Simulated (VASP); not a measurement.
Input of a VASP 6.6.1 run:

File POSCAR:

```
InO
1.0
    3.2982011802      0.0000000000      0.0000000000
   -1.6491005901      2.9909172868      0.0000000000
    0.0000000000      0.0000000000     15.8771000000
In O
2 2
Direct
    0.6666666667      0.3333333333      0.5900210000
    0.6666666667      0.3333333333      0.4099790000
    0.0000000000      0.0000000000      0.6398670000
    0.0000000000      0.0000000000      0.3601330000
```

INCAR.step1

```
SYSTEM = InO
  PREC = Accurate
  ENCUT = 660
  ISMEAR = 0
  SIGMA = 0.05
  LREAL = .False.
  LASPH = .True.
  NELM = 120
  NBANDS = 27
  GGA = PE
  ALGO = Normal
  EDIFF = 1E-5
  LWAVE = .True.
  LCHARG = .False.
  GGA_COMPAT = .False.
```

File INCAR.step2:

```
SYSTEM = InO
  PREC = Accurate
  ENCUT = 660
  EDIFF = 1E-6
  ISMEAR = 0
  SIGMA = 0.05
  LREAL = .False.
  LASPH = .True.
  NELM = 120
  ALGO = Normal
  ISIF = 2
  LWAVE = .False.
  LCHARG = .True.
  METAGGA = R2SCAN
  LMIXTAU = .True.
  LELF = .True.
  LVHAR = .True.
  NBANDS = 27
  ISTART = 1
  GGA_COMPAT = .False.
```

KPOINTS

```
regular mesh
0
Gamma
  12 12 2
  0 0 0
```

Potentials or basis: VASP PAW PBE potentials, release 64 (In_d, O).

Launch:

```console
$ cat potpaw_PBE.64/In_d/POTCAR potpaw_PBE.64/O/POTCAR > POTCAR
$ cp INCAR.step1 INCAR
$ mpirun -np 1 vasp_std > vasp.out
$ cp INCAR.step2 INCAR
$ mpirun -np 1 vasp_std > vasp.out
```

Question: What does it give for the band gap on the k mesh?

Answer: 0.69 eV (least direct gap 1.63 eV).

Question: What does it give for the largest force?

Answer: 0.466 eV/Å.

Forces on the atoms (eV/Å):
```
In   0.000  0.384 -0.263
In   0.000  0.384  0.263
O    0.000 -0.384  0.118
O    0.000 -0.384 -0.118
```

Caveat: the cell differs from its parent crystal (strain -0.0450 x Voigt [1, 0, 0, 0, 0, 0]); the PAW data sets were made with another functional, which shifts forces and pressure a little; spin-orbit coupling is left out, which moves the levels of the heavy elements.

Run time: the r2SCAN single point behind this (4 atoms in its input) took 58 min on one MPI rank of Intel Xeon 8259CL. The host was shared, so the time is rough.
